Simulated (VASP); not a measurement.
# Lu (Pm-3m) in VASP: a series of runs

Aim: see how the results for Lu move with the level of theory and the settings. Levels: PBE, LDA, PBEsol. Tasks: single point.

All numbers are computed with VASP 6.6.1; they aren't measurements. Logs are shortened: lines on timing, memory, paths and dates and some standing lists are left out, and cuts for length are marked.

### Step 1. The cell of the first run

It takes space group Pm-3m (No. 221, cubic). The conventional cell has a = 3.203 Å, b = 3.203 Å, c = 3.203 Å, α = 90.00°, β = 90.00°, γ = 90.00°. Lu (site symmetry m-3m) has 6 Lu at 3.20 Å within 4.2 Å.

This isn't the form of Lu at room conditions, which is hcp.

### Step 2. Single point, PBE

File INCAR:

```
ALGO = Normal ; EDIFF = 1E-6
ENCUT = 520 ; GGA = PE
ISIF = 2 ; ISMEAR = -1
LASPH = True ; LCHARG = True
LELF = True ; LREAL = False
LVHAR = True ; LWAVE = False
NBANDS = 18 ; NELM = 60
PREC = Accurate ; SIGMA = 0.03
```

File KPOINTS:

```
k-points
0
Gamma
  13 13 13
```

File POSCAR:

```
Lu
1.0
    3.2028314110      0.0000000000      0.0000000000
    0.0000000000      3.2028314110      0.0000000000
    0.0000000000      0.0000000000      3.2028314110
Lu
1
Direct
    0.0000000000      0.0000000000      0.0000000000
```

Potentials or basis: VASP PAW PBE potentials, release 64 (Lu).

The run is started by

```
> cat potpaw_PBE.64/Lu/POTCAR > POTCAR
> mpirun -np 1 vasp_std > vasp.out
```

OUTCAR:

```text
EDIFF = 1E-6
   ENCUT = 520
   GGA = PE
   ISIF = 2
   ISMEAR = -1
   LASPH = True
   LREAL = False
   NELM = 60
   PREC = Accurate

 ion  position               nearest neighbor table
   1  0.000  0.000  0.000-

  LATTYP: Found a simple cubic cell.
 ALAT       =     3.2028314110

  Lattice vectors:

 A1 = (   3.2028314110,   0.0000000000,   0.0000000000)
 A2 = (   0.0000000000,   3.2028314110,   0.0000000000)
 A3 = (   0.0000000000,   0.0000000000,   3.2028314110)

Analysis of symmetry for initial positions (statically):
=====================================================================
 Subroutine PRICEL returns:
 Original cell was already a primitive cell.

 Routine SETGRP: Setting up the symmetry group for a
 simple cubic supercell.

 Subroutine GETGRP returns: Found 48 space group operations
 (whereof 48 operations were pure point group operations)
 out of a pool of 48 trial point group operations.

The static configuration has the point symmetry O_h .

Analysis of symmetry for dynamics (positions and initial velocities):
=====================================================================
 Subroutine PRICEL returns:
 Original cell was already a primitive cell.

 Routine SETGRP: Setting up the symmetry group for a
 simple cubic supercell.

 Subroutine GETGRP returns: Found 48 space group operations
 (whereof 48 operations were pure point group operations)
 out of a pool of 48 trial point group operations.

The dynamic configuration has the point symmetry O_h .

 Subroutine INISYM returns: Found 48 space group operations
 (whereof 48 operations are pure point group operations),
 and found     1 'primitive' translations

----------------------------------------------------------------------------------------

                                     Primitive cell

  volume of cell :      32.8551

  direct lattice vectors                    reciprocal lattice vectors
     3.202831411  0.000000000  0.000000000     0.312223739  0.000000000  0.000000000
     0.000000000  3.202831411  0.000000000     0.000000000  0.312223739  0.000000000
     0.000000000  0.000000000  3.202831411     0.000000000  0.000000000  0.312223739

  length of vectors
     3.202831411  3.202831411  3.202831411     0.312223739  0.312223739  0.312223739

  position of ions in fractional coordinates (direct lattice)
     0.000000000  0.000000000  0.000000000

  ion indices of the primitive-cell ions
   primitive index   ion index
                 1           1

----------------------------------------------------------------------------------------

 KPOINTS: k-points

Automatic generation of k-mesh.
 Grid dimensions read from file:
 generate k-points for:   13   13   13

 Generating k-lattice:

  Cartesian coordinates                     Fractional coordinates (reciprocal lattice)
     0.024017211  0.000000000  0.000000000     0.076923077  0.000000000  0.000000000
     0.000000000  0.024017211  0.000000000     0.000000000  0.076923077  0.000000000
     0.000000000  0.000000000  0.024017211     0.000000000  0.000000000  0.076923077

  Length of vectors
     0.024017211  0.024017211  0.024017211

  Shift w.r.t. Gamma in fractional coordinates (k-lattice)
     0.000000000  0.000000000  0.000000000

 Subroutine IBZKPT returns following result:
 ===========================================

 Found     84 irreducible k-points:

 Following reciprocal coordinates:
            Coordinates               Weight
  0.000000  0.000000  0.000000      1.000000
  0.076923  0.000000  0.000000      6.000000
  0.153846  0.000000  0.000000      6.000000
  0.230769  0.000000  0.000000      6.000000
  0.307692  0.000000  0.000000      6.000000
  0.384615  0.000000  0.000000      6.000000
[... 16 lines left out ...]
  0.307692  0.307692  0.000000     12.000000
  0.384615  0.307692  0.000000     24.000000
 [... further k-points ...]
   k-points           NKPTS =     84   k-points in BZ     NKDIM =     84   number of bands    NBANDS=     18
   number of dos      NEDOS =    301   number of ions     NIONS =      1
   total plane-waves  NPLWV =  13824
   dimension x,y,z NGX =    24 NGY =   24 NGZ =   24
   dimension x,y,z NGXF=    48 NGYF=   48 NGZF=   48
   ions per type =               1
   NGX,Y,Z   is equivalent  to a cutoff of  12.46, 12.46, 12.46 a.u.
   NGXF,Y,Z  is equivalent  to a cutoff of  24.91, 24.91, 24.91 a.u.
 SYSTEM =  unknown system
   PREC   = accura    normal or accurate (medium, high low for compatibility)
   ISTART =      0    job   : 0-new  1-cont  2-samecut
   ICHARG =      2    charge: 1-file 2-atom 10-const
   ISPIN  =      1    spin polarized calculation?
   LNONCOLLINEAR =      F non collinear calculations
   LSORBIT =      F    spin-orbit coupling
   LASPH  =      T    aspherical Exc in radial PAW
   ENCUT  =  520.0 eV  38.22 Ry    6.18 a.u.   5.96  5.96  5.96*2*pi/ulx,y,z
   NELM   =     60;   NELMIN=  2; NELMDL= -5     # of ELM steps
   EDIFF  = 0.1E-05   stopping-criterion for ELM
   LREAL  =      F    real-space projection
[... 7 lines left out ...]
   TEBEG  =    0.0;   TEEND  =   0.0 temperature during run
   PSTRESS=    0.0 pullay stress
   NELECT =      25.0000    total number of electrons
   NUPDOWN=      -1.0000    fix difference up-down
   EMIN   =  10.00;   EMAX   =-10.00  energy-range for DOS
   EFERMI =   0.00;   METHOD = LEGACY
   ISMEAR =    -1;   SIGMA  =   0.03  broadening in eV -4-tet -1-fermi 0-gaus
   EFERMI_NEDOS =   21; number of points for ismear=-14 and -15
   IALGO  =     38    algorithm
   IMIX   =      4    mixing-type and parameters
     AMIX     =   0.40;   BMIX     =  1.00
     AMIX_MAG =   1.60;   BMIX_MAG =  1.00
  volume/ion in A,a.u.               =      32.86       221.72
  Fermi-wavevector in a.u.,A,eV,Ry     =   1.494585  2.824357 30.392500  2.233786
  Thomas-Fermi vector in A             =   2.606839
   LORBIT       =      0    0 simple, 1 ext, 2 COOP (PROOUT), +10 PAW based schemes
   GGA     = PE    functional components
   LHFCALC =     F    Hartree Fock is set to
   AEXX    =    0.0000 exact exchange contribution
   IVDW    =     0    specifies the selected vdW correction
   LEPSILON=     F    determine dielectric tensor
   LRPA    =     F    only Hartree local field effects (RPA)
 non-spin polarized calculation
  energy-cutoff  :      520.00
  volume of cell :       32.86
 maximum number of plane-waves:       906
 NGX is ok and might be reduce to    24
   NGX = 11   NGY = 11   NGZ = 11

 number of electron      25.0000005 magnetization

 Free energy of the ion-electron system (eV)
  ---------------------------------------------------
  ext. energy  EPLUGINS =         0.00000000
  ---------------------------------------------------
  free energy    TOTEN  =        -3.66820493 eV

  energy without entropy =       -3.66158248  energy(sigma->0) =       -3.66489371

 E-fermi :   1.7387     XC(G=0): -10.0552

 val. band max:        1.7268077500   @ k =   0.1538   0.0769   0.0000
 cond. band min:       1.7512472195   @ k =   0.3846   0.0000   0.0000
 fundamental gap:      0.0244394695
 Fermi energy:         1.7387399357

 k-point     1 :       0.0000    0.0000    0.0000
  band No.  band energies     occupation
      1     -54.9916      2.00000
      2     -25.3996      2.00000
      3     -25.3996      2.00000
      4     -25.3996      2.00000
      5      -3.9110      2.00000
      6      -3.7031      2.00000
[... 10 lines left out ...]
     17       7.7338      0.00000
     18      12.2414      0.00000

 k-point     2 :       0.0769    0.0000    0.0000
  band No.  band energies     occupation
      1     -54.9900      2.00000
      2     -25.4314      2.00000
      3     -25.3970      2.00000
      4     -25.3970      2.00000
      5      -3.7918      2.00000
      6      -3.7052      2.00000
[... 10 lines left out ...]
     17       7.7501      0.00000
     18      11.5586      0.00000

 k-point     3 :       0.1538    0.0000    0.0000
  band No.  band energies     occupation
      1     -54.9858      2.00000
      2     -25.5185      2.00000
      3     -25.3897      2.00000
      4     -25.3897      2.00000
      5      -3.7107      2.00000
      6      -3.6987      2.00000
[... 10 lines left out ...]
     17       7.7957      0.00000
     18      10.3804      0.00000

 k-point     4 :       0.2308    0.0000    0.0000
  band No.  band energies     occupation
      1     -54.9799      2.00000
      2     -25.6389      2.00000
      3     -25.3793      2.00000
      4     -25.3793      2.00000
      5      -3.7185      2.00000
      6      -3.7171      2.00000
[... 10 lines left out ...]
     17       7.8611      0.00000
     18       9.4282      0.00000

 k-point     5 :       0.3077    0.0000    0.0000
  band No.  band energies     occupation
      1     -54.9736      2.00000
      2     -25.7639      2.00000
      3     -25.3683      2.00000
      4     -25.3683      2.00000
      5      -3.7359      2.00000
      6      -3.7264      2.00000
[... 10 lines left out ...]
     17       7.9319      0.00000
     18       9.0252      0.00000

 k-point     6 :       0.3846    0.0000    0.0000
  band No.  band energies     occupation
      1     -54.9683      2.00000
      2     -25.8655      2.00000
      3     -25.3592      2.00000
      4     -25.3592      2.00000
      5      -3.7504      2.00000
      6      -3.7329      2.00000
[... 10 lines left out ...]
     17       7.9917      0.00000
     18       9.2531      0.00000

 k-point     7 :       0.4615    0.0000    0.0000
  band No.  band energies     occupation
      1     -54.9654      2.00000
      2     -25.9221      2.00000
      3     -25.3540      2.00000
      4     -25.3540      2.00000
      5      -3.7582      2.00000
      6      -3.7365      2.00000
[... 10 lines left out ...]
     17       8.0260      0.00000
     18       9.7288      0.00000

 k-point     8 :       0.0769    0.0769    0.0000
  band No.  band energies     occupation
      1     -54.9885      2.00000
      2     -25.4303      2.00000
      3     -25.4271      2.00000
      4     -25.3944      2.00000
      5      -3.7044      2.00000
      6      -3.7026      2.00000
[... 10 lines left out ...]
     17       7.5779      0.00000
     18      11.7351      0.00000
[... 229 lines left out ...]
     17       6.6601      0.00000
     18      10.9043      0.00000

 k-point    20 :       0.3077    0.2308    0.0000
  band No.  band energies     occupation
      1     -54.9621      2.00000
      2     -25.7373      2.00000
      3     -25.6004      2.00000
      4     -25.3486      2.00000
      5      -3.7308      2.00000
      6      -3.7146      2.00000
[... 10 lines left out ...]
     17       6.6116      0.00000
     18      10.1652      0.00000

 k-point    21 :       0.3846    0.2308    0.0000
  band No.  band energies     occupation
      1     -54.9568      2.00000
      2     -25.8369      2.00000
      3     -25.5894      2.00000
      4     -25.3397      2.00000
      5      -3.7437      2.00000
      6      -3.7142      2.00000
[... 10 lines left out ...]
     17       6.6824      0.00000
     18       9.8052      0.00000

 k-point    22 :       0.4615    0.2308    0.0000
  band No.  band energies     occupation
      1     -54.9539      2.00000
      2     -25.8924      2.00000
      3     -25.5832      2.00000
      4     -25.3346      2.00000
      5      -3.7508      2.00000
      6      -3.7166      2.00000
[... 10 lines left out ...]
     17       6.7319      0.00000
     18       9.8139      0.00000

 k-point    23 :       0.3077    0.3077    0.0000
  band No.  band energies     occupation
      1     -54.9558      2.00000
      2     -25.7284      2.00000
      3     -25.7163      2.00000
      4     -25.3380      2.00000
      5      -3.7304      2.00000
      6      -3.7281      2.00000
[... 10 lines left out ...]
     17       6.1699      0.00000
     18      10.2723      0.00000

 k-point    24 :       0.3846    0.3077    0.0000
  band No.  band energies     occupation
      1     -54.9506      2.00000
      2     -25.8214      2.00000
      3     -25.7100      2.00000
      4     -25.3291      2.00000
      5      -3.7415      2.00000
      6      -3.7280      2.00000
[... 10 lines left out ...]
     17       6.1460      0.00000
     18       9.9145      0.00000

 [... further k-points ...]
[... 5 lines left out ...]
  --------------------------------------------------------------------------------------
  -------------------------------------------------------------------------------------
  Total        0.0249966      0.0249966      0.0249966     -0.0000000     -0.0000000      0.0000000
  in kB        1.2189572      1.2189572      1.2189572     -0.0000000     -0.0000000      0.0000000
  external PRESSURE =       1.2189572 kB  Pullay stress =       0.0000000 kB

 VOLUME and BASIS-vectors are now :
 -----------------------------------------------------------------------------
  energy-cutoff  :      520.00
  volume of cell :       32.86
      direct lattice vectors                 reciprocal lattice vectors
     3.202831411  0.000000000  0.000000000     0.312223739  0.000000000  0.000000000
     0.000000000  3.202831411  0.000000000     0.000000000  0.312223739  0.000000000
     0.000000000  0.000000000  3.202831411     0.000000000  0.000000000  0.312223739

 POSITION                                       TOTAL-FORCE (eV/Angst)
 -----------------------------------------------------------------------------------
      0.00000      0.00000      0.00000         0.000000      0.000000      0.000000
 -----------------------------------------------------------------------------------
    total drift:                                0.000000     -0.000000      0.000000

  FREE ENERGIE OF THE ION-ELECTRON SYSTEM (eV)
  ---------------------------------------------------
  free  energy   TOTEN  =        -3.6682049289 eV

  energy  without entropy=       -3.6615824821  energy(sigma->0) =       -3.66489371
```

Run time: 21 s. Hardware: 1 thread of Intel Xeon Platinum 8375C at 2.90GHz (Ice Lake), shared host; peak memory 0.18 GiB.

What came out:

```
Free energy            : -3.6682 eV
Pressure               : 0.1 GPa
Band gap on the k mesh : zero (an odd number of electrons rules out a gap without spin polarisation)
```

Caveat: spin-orbit coupling is left out, which moves the levels of the heavy elements.

### Step 3. Single point, LDA

File INCAR:

```
ALGO = Normal
EDIFF = 1E-6
ENCUT = 520
GGA = CA
ISIF = 2
ISMEAR = -1
LASPH = T
LCHARG = F
LREAL = F
LWAVE = F
NBANDS = 18
NELM = 80
PREC = Accurate
SIGMA = 0.03
```

KPOINTS is that of step 2.

POSCAR is that of step 2.

Potentials or basis: VASP PAW PBE potentials, release 64 (Lu).

The run is started by

```
> cat potpaw_PBE.64/Lu/POTCAR > POTCAR
> mpirun -np 1 vasp_std > vasp.out
```

Run time: 18 s. Hardware: 1 thread of Intel Xeon Platinum 8375C at 2.90GHz (Ice Lake), shared host; peak memory 0.16 GiB.

Results (log left out):

```yaml
Free_energy: -4.2759 eV
Pressure: -4.2 GPa
Band_gap_on_the_k_mesh: zero (an odd number of electrons rules out a gap without spin polarisation)
```

Levels at points of the mesh, in eV from the Fermi level:
```
           k point  band 10  band 11  band 12  band 13  band 14  band 15
(0.00, 0.00, 0.00)    -5.41    -5.41    -5.38    -0.46    -0.46     5.91
```

Caveat: the cell stands under tension; the PAW data sets were made with another functional, which shifts forces and pressure a little; spin-orbit coupling is left out, which moves the levels of the heavy elements.

### Step 4. Single point, PBEsol

File INCAR:

```
  ALGO = Normal
  EDIFF = 1E-6
  ENCUT = 520
  GGA = PS
  ISIF = 2
  ISMEAR = -1
  LASPH = True
  LCHARG = False
  LREAL = False
  LWAVE = False
  NBANDS = 18
  NELM = 60
  PREC = Accurate
  SIGMA = 0.03
```

KPOINTS is that of step 3.

POSCAR is that of step 3.

The run is started by

```
> cat potpaw_PBE.64/Lu/POTCAR > POTCAR
> mpirun -np 1 vasp_std > vasp.out
```

Run time: 19 s. Hardware: 1 thread of Intel Xeon Platinum 8375C at 2.90GHz (Ice Lake), shared host; peak memory 0.17 GiB.

Results (log left out):

```
Free energy            : -4.0636 eV
Pressure               : -2.0 GPa
Band gap on the k mesh : zero (an odd number of electrons rules out a gap without spin polarisation)
```

Levels at points of the mesh, in eV from the Fermi level:
```tsv
k point	band 8	band 9	band 10	band 11	band 12	band 13	band 14	band 15	band 16	band 17
(0.00, 0.00, 0.00)	-5.40	-5.37	-5.37	-5.37	-5.34	-0.41	-0.41	6.00	6.00	6.00
```

Caveat: the PAW data sets were made with another functional, which shifts forces and pressure a little; spin-orbit coupling is left out, which moves the levels of the heavy elements.

### Step 5. Overview

```tsv
level	gap on the mesh (eV)	pressure (GPa)
PBE	none	0.1
LDA	none	-4.2
PBEsol	none	-2.0
```

Alike in all rows: task single point; potentials or basis VASP PAW PBE potentials, release 64 (Lu); no spin polarisation; cell a = 3.203 Å, 1 atom; k mesh 13 × 13 × 13; cutoff (eV) 520; smearing fermi-dirac 0.03 eV.

The pressure there spans -4.2 GPa (LDA) to 0.1 GPa (PBE); a positive pressure means that this level wants a larger cell, a negative one a smaller.

Caveats: spin-orbit coupling is left out, which moves the levels of the heavy elements; the PAW data sets were made with another functional, which shifts forces and pressure a little (at least some runs); the cell stands under tension (at least some runs).

Absolute energies hang on the potentials; compare differences alone.

The gap in the log of VASP goes by the Fermi energy; the results here count the filled bands.